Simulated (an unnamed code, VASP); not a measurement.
**BN: VASP beside the unnamed code**

```xyz
4
Lattice="2.5218 0.0000 0.0000 -1.2609 2.1840 0.0000 0.0000 0.0000 4.1742" Properties=species:S:1:pos:R:3 pbc="T T T"
B     1.2609    0.7280    4.1729
B     0.0000    1.4560    2.0858
N     1.2609    0.7280    2.6101
N     0.0000    1.4560    0.5230
```

Alike in both runs: functional LDA; k mesh 9 × 9 × 6; occupations gaussian, width 0.1 eV; no spin polarisation.

The unnamed code relaxed the structure, and its values are those at the end. VASP's run is a single point on that final structure, the one shown.

|  | VASP | unnamed code |
| --- | --- | --- |
| version | VASP 6.6.1 | unnamed code |
| potentials or method | VASP PAW LDA potentials, release 64 (B_h, N_h), cutoff 910 eV | scalar-relativistic, plane waves, PAW |
| valence electrons in the cell | 16 | 16 |

|  | VASP | unnamed code | unnamed code less VASP |
| --- | --- | --- | --- |
| gap on the k mesh at the Fermi level (eV) | 4.90 | 4.92 | +0.017 |
| least direct gap on the mesh (eV) | 8.29 | 8.29 | +0.003 |

LDA's correlation is that of Perdew and Zunger in VASP and of Perdew and Wang (1992) in the unnamed code.

Noted on VASP's run: the cutoff is short for stress, so the pressure is rough.

Cost of the runs:

|  | VASP | unnamed code |
| --- | --- | --- |
| wall time | not given | 4.3 s |
| run on | 1 core | 2 threads |
| processor | Intel Xeon 6975P-C (Granite Rapids) | AMD EPYC 7R43 (Zen 3) |
| launch command | `mpirun -np 1 vasp_std > vasp.out` | `dft run input.yaml --threads 2 --pin off --max-ram 6144MiB --backend cpu --events-out ev --progress --plain --runs-dir out` |

Each time is that of a single run on a host shared with other jobs, which can slow it. The unnamed code's time covers its whole relaxation, of 4 steps. The unnamed code was a development build. These times show the scale of the cost.
